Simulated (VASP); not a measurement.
Input of a VASP 6.6.1 run:

Contents of INCAR:

```
SYSTEM = PmS
  PREC = Accurate
  ENCUT = 600
  EDIFF = 1E-6
  ISMEAR = 0
  SIGMA = 0.05
  LREAL = .FALSE.
  LASPH = .TRUE.
  NELM = 200
  ALGO = Normal
  ISIF = 2
  LWAVE = .FALSE.
  LCHARG = .FALSE.
  ISPIN = 2
  MAGMOM = 4.21 -0.07
  LORBIT = 11
  NUPDOWN = 3.6
  LMAXMIX = 6
  LDAU = .TRUE.
  LDAUTYPE = 2
  LDAUL = 3 -1
  LDAUU = 8 0
  LDAUJ = 0 0
  LDAUPRINT = 1
  GGA = CA
  NBANDS = 22
  GGA_COMPAT = .FALSE.
```

Contents of KPOINTS:

```
regular mesh
0
G
  6 6 5
  0 0 0
```

The input POSCAR:

```
PmS
1.0
    3.7551346500      0.0000000000      0.0000000000
   -1.8775673200      3.2520420000      0.0000000000
    0.0000000000      0.0000000000      3.6648253700
Pm S
1 1
Direct
    0.0000000000      0.0000000000      0.0000000000
    0.6666666667      0.3333333333      0.5000000000
```

Potentials or basis: VASP PAW PBE potentials, release 64 (Pm, S).

Run with:

```bash
$ cat potpaw_PBE.64/Pm/POTCAR potpaw_PBE.64/S/POTCAR > POTCAR
$ mpirun -np 1 vasp_std > vasp.out
```

(1) Estimate the pressure.

Answers

(1) -0.1 GPa.

Caveat: the magnetic or orbital state may not be the lowest; the PAW data sets were made with another functional, which shifts forces and pressure a little; the total moment is fixed, so each spin has its own Fermi level and the state may be an excited one.

Run time: the LDA+U single point behind this (2 atoms in its input) took 2.1 min (wall time) on one MPI rank of Intel Xeon 8481C. The host was shared with other jobs.
